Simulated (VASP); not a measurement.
The system is Bi.

```
Bi
1.0
     3.30018    0.00000    0.00000
     0.00000    3.30018    0.00000
     0.00000    0.00000    3.30018
Bi
1
Direct
  0.00000 0.00000 0.00000
```

This isn't the form of Bi at room conditions, which is rhombohedral.

```yaml
Program: VASP 6.6.1
Task: relaxation of cell and atoms
Functional: PBEsol
Potentials_or_basis: VASP PAW PBE potentials, release 64 (Bi_d)
Cutoff: 500 eV
k_mesh: 16 × 16 × 16
Occupations: gaussian, width 0.1 eV
Spin: no spin polarisation
```

At the start: pressure -3.3 GPa; volume 35.94 Å³/atom.

Task: Where does the relaxation end?

Result: Over 3 steps the energy falls by 29.1 meV/atom and the volume is 33.35 Å³/atom (-7.2 %); space group Pm-3m (No. 221, to 0.1 Å) before and after.

The path:
```
step  energy change (eV)  largest force (eV/Å)  pressure (GPa)  volume (Å³)
   1              0.0000                0.0000           -3.34        35.94
   2             -0.0217                0.0000            2.09        32.18
   3             -0.0291                0.0000           -0.01        33.35
```

Final structure:
```yaml
crystal:
  lattice:
    - [3.21894, 0.00000, 0.00000]
    - [0.00000, 3.21894, 0.00000]
    - [0.00000, 0.00000, 3.21894]
  atoms:
    - { symbol: Bi, position: [0.00000, 0.00000, 0.00000] }
```

Caveat: the PAW data sets were made with another functional, which shifts forces and pressure a little.

Cost: the PBEsol cell relaxation behind this needed 50 s on one MPI rank of Intel Xeon 8481C. Command: `mpirun -np 1 vasp_std > vasp.out`. The host was shared with other jobs.
